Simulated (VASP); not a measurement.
Wanted: the native input for a VASP 6.6.1 run.

```yaml
Task: single point
Functional: r2SCAN
Potentials_or_basis: VASP PAW PBE potentials, release 64 (Rh_pv)
Cutoff: 520 eV
k_mesh: 22 × 22 × 22
Occupations: gaussian, width 0.15 eV
Spin: no spin polarisation
Dipole_correction: no
Further_INCAR_settings: ALGO = Normal; EDIFF = 1e-06; NBANDS = 14
```

Crystal: Rh.

```
CELL_PARAMETERS angstrom
0.00000 1.90155 1.92057
1.90155 0.00000 1.92057
1.90155 1.90155 0.00000
ATOMIC_POSITIONS crystal
Rh 0.00000 0.00000 0.00000
```

This cell differs from its parent crystal: strain +0.0100 x Voigt [0, 0, 1, 0, 0, 0].

The input as run:

POSCAR

```
Rh
1.0
    0.0000000000      1.9015500000      1.9205655000
    1.9015500000      0.0000000000      1.9205655000
    1.9015500000      1.9015500000      0.0000000000
Rh
1
Direct
    0.0000000000      0.0000000000      0.0000000000
```

INCAR.step1

```
SYSTEM = Rh
PREC = Accurate ; ENCUT = 520
ISMEAR = 0 ; SIGMA = 0.15
LREAL = .FALSE. ; LASPH = .TRUE.
NELM = 60 ; NBANDS = 14
GGA = PE ; ALGO = Normal
EDIFF = 1E-4 ; LWAVE = .TRUE.
LCHARG = .FALSE.
```

INCAR.step2

```
SYSTEM = Rh
PREC = Accurate ; ENCUT = 520
EDIFF = 1E-6 ; ISMEAR = 0
SIGMA = 0.15 ; LREAL = .FALSE.
LASPH = .TRUE. ; NELM = 60
ALGO = Normal ; ISIF = 2
LWAVE = .FALSE. ; LCHARG = .FALSE.
METAGGA = R2SCAN ; LMIXTAU = .TRUE.
NBANDS = 14 ; ISTART = 1
```

KPOINTS

```
regular mesh
0
G
  22 22 22
  0 0 0
```

Potentials or basis: VASP PAW PBE potentials, release 64 (Rh_pv).

The run is started by

```sh
$ cat potpaw_PBE.64/Rh_pv/POTCAR > POTCAR
$ cp INCAR.step1 INCAR
$ mpirun -np 1 vasp_std > vasp.out
$ cp INCAR.step2 INCAR
$ mpirun -np 1 vasp_std > vasp.out
```

It gave:

| Quantity | Value |
| --- | --- |
| Pressure | -2.2 GPa |
| Band gap on the k mesh | zero (an odd number of electrons rules out a gap without spin polarisation) |

Caveat: the cell differs from its parent crystal (strain +0.0100 x Voigt [0, 0, 1, 0, 0, 0]); an empty level that is flat over the whole mesh can mark a ghost state of the potentials, or a narrow d or f band; the PAW data sets were made with another functional, which shifts forces and pressure a little.

Run time: 3.8 min on 1 thread of Intel(R) Xeon(R) 6975P-C (Granite Rapids), on a shared host, peak memory 0.25 GiB.
